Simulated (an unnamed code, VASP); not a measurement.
Fe: VASP beside the unnamed code

The input INCAR:

```
PREC = Accurate ; ENCUT = 600
EDIFF = 1E-6 ; ISMEAR = -1
SIGMA = 0.05 ; LREAL = F
LASPH = T ; NELM = 200
ALGO = Normal ; ISIF = 2
LWAVE = F ; LCHARG = F
ISPIN = 2 ; MAGMOM = 1.988
LORBIT = 11 ; LMAXMIX = 4
NBANDS = 18 ; GGA_COMPAT = F
```

KPOINTS

```
Automatic mesh
0
Gamma
  8 8 8
```

The input POSCAR:

```
Fe
1.0
   -1.3745984210      1.3745984210      1.3745984210
    1.3745984210     -1.3745984210      1.3745984210
    1.3745984210      1.3745984210     -1.3745984210
Fe
1
Direct
    0.0000000000      0.0000000000      0.0000000000
```

Input for the unnamed code:

```yaml
crystal:
  lattice:
    - [-1.374598421, 1.374598421, 1.374598421]
    - [1.374598421, -1.374598421, 1.374598421]
    - [1.374598421, 1.374598421, -1.374598421]
  atoms:
    - { symbol: Fe, position: [0.0, 0.0, 0.0], spin: 1.988 }
hamiltonian:
  xc: lda
  pseudopotentials:
    kind: paw
    paw:
      Fe: "pseudopotentials/Fe.paw"
basis:
  ecutwfc: 420
  fft_grid_basis: typed
kpoints:
  mp_grid: { grid: [8, 8, 8], shift: [0, 0, 0] }
magnetization:
  spin_polarized: true
scf:
  occupations: { method: fermi_dirac, width: 0.05 }
  lower_state_search: "off"
output:
  stress: true
```

Alike in both runs: task single point; functional LDA; k mesh 8 × 8 × 8; occupations fermi-dirac, width 0.05 eV; collinear spin.

|  | VASP | unnamed code |
| --- | --- | --- |
| version | VASP 6.6.1 | unnamed code |
| potentials or method | VASP PAW LDA potentials, release 64 (Fe_sv), cutoff 600 eV | plane waves (420 eV) with PAW, scalar-relativistic |
| valence electrons in the cell | 16 | 16 |

VASP gave:

* pressure (GPa): -4.4
* net moment per atom (μB): 1.91
* size of the moment on the site where the two differ most (μB): 1.88

Problem. What did the unnamed code give for the same quantities?

Solution. Pressure (GPa): 0.6; net moment per atom (μB): 1.98; size of the moment on the site where the two differ most (μB): 1.99.

LDA's correlation is that of Perdew and Zunger in VASP and of Perdew and Wang (1992) in the unnamed code. Site moments also hang on the region over which each program counts them. One of these differences is far larger than is usual between the two programs; its cause wasn't traced.

The k mesh is coarse, so the values compare programs but aren't converged.

How long it took:

- unnamed code: 0.71 s of wall time on 2 threads of an Arm Neoverse V1, started by `dft run input.yaml --threads 2 --pin off --max-ram 5120MiB --backend cpu --events-out ev --progress --plain --runs-dir out`.

Each time is that of a single run on a shared host, so it is rough. A run may also have computed things that aren't shown. The unnamed code was a development build.
